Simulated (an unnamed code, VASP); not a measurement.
**TiSi6Mo in VASP and in the unnamed code**

Contents of INCAR:

```
SYSTEM = TiSi6Mo
PREC = Accurate
ENCUT = 520
EDIFF = 1E-7
ISMEAR = 0
SIGMA = 0.2
LREAL = .FALSE.
LASPH = .TRUE.
NELM = 100
ALGO = Normal
ISIF = 2
LWAVE = .FALSE.
LCHARG = .FALSE.
GGA = PE
NBANDS = 35
```

The input KPOINTS:

```
Automatic mesh
0
G
  6 6 6
  0 0 0
```

The input POSCAR:

```
TiSi6Mo
1.0
    0.0000000000      3.4333187185      0.0000000000
   -0.0336443422      0.0000000000      3.9316902808
    8.6970332093     -1.7166593592      0.0058783236
Ti Si Mo
1 6 1
Direct
    0.9230713487      0.0014017205      0.8461426974
    0.3111446175      0.9518607508      0.6222892351
    0.1741442666      0.0138911355      0.3482885332
    0.6865159116      0.5661450455      0.3730318233
    0.8197162251      0.4816454065      0.6394324503
    0.5463614865      0.9963650221      0.0927229730
    0.4587270290      0.5007460101      0.9174540581
    0.0802684356      0.4879449091      0.1605368713
```

Input for the unnamed code:

```yaml
crystal:
  lattice:
    - [0.0, 3.4333187185, 0.0]
    - [-0.0336443422, 0.0, 3.9316902808]
    - [8.6970332093, -1.7166593592, 0.0058783236]
  atoms:
    - { symbol: Ti, position: [0.9230713487, 0.0014017205, 0.8461426974] }
    - { symbol: Si, position: [0.3111446175, 0.9518607508, 0.6222892351] }
    - { symbol: Si, position: [0.1741442666, 0.0138911355, 0.3482885332] }
    - { symbol: Si, position: [0.6865159116, 0.5661450455, 0.3730318233] }
    - { symbol: Si, position: [0.8197162251, 0.4816454065, 0.6394324503] }
    - { symbol: Si, position: [0.5463614865, 0.9963650221, 0.092722973] }
    - { symbol: Si, position: [0.458727029, 0.5007460101, 0.9174540581] }
    - { symbol: Mo, position: [0.0802684356, 0.4879449091, 0.1605368713] }
basis:
  ecutwfc: 420
kpoints:
  mp_grid: { grid: [6, 6, 6] }
hamiltonian:
  xc: pbe
scf:
  occupations: { method: gaussian, width: 0.2 }
  lower_state_search: "off"
output:
  forces: true
  stress: true
  eigenvalues: true
```

Alike in both runs: task single point; functional PBE; k mesh 6 × 6 × 6; occupations gaussian, width 0.2 eV; no spin polarisation.

|  | VASP | unnamed code |
| --- | --- | --- |
| version | VASP 6.6.1 | unnamed code |
| potentials or method | VASP PAW PBE potentials, release 64 (Ti_sv, Si, Mo_sv) | scalar-relativistic, plane waves, PAW |
| plane-wave cutoff (eV) | 520 | 420 |
| valence electrons in the cell | 50 | 50 |

The unnamed code gave:

- gap on the k mesh at the Fermi level (eV): none
- pressure (GPa): 0.0
- traceless stress, the component that is largest in VASP (GPa): -0.43
- rms of the force components (eV/Å): 0.028

Question: Which values does VASP return?

Answer: gap on the k mesh at the Fermi level (eV): none; pressure (GPa): 0.0; traceless stress, the component that is largest in VASP (GPa): -0.45; rms of the force components (eV/Å): 0.030.

Atom by atom the forces differ by 0.005 eV/Å (rms over components). A gap of «none» marks a metal or a gap that the smearing closes. The functional is the same, so the differences come from potentials, cutoffs and numerics.

Cost of the runs:

- unnamed code: 22 s of wall time on 1 thread of an Intel Xeon at 2.7 GHz, started by `dft run input.yaml --threads 1 --pin off --max-ram 2560MiB --backend cpu --events-out ev --progress --plain --runs-dir out`.

Each time is that of a single run on a host shared with other jobs, which can slow it. A run may also have computed things that aren't shown. The unnamed code was a development build.
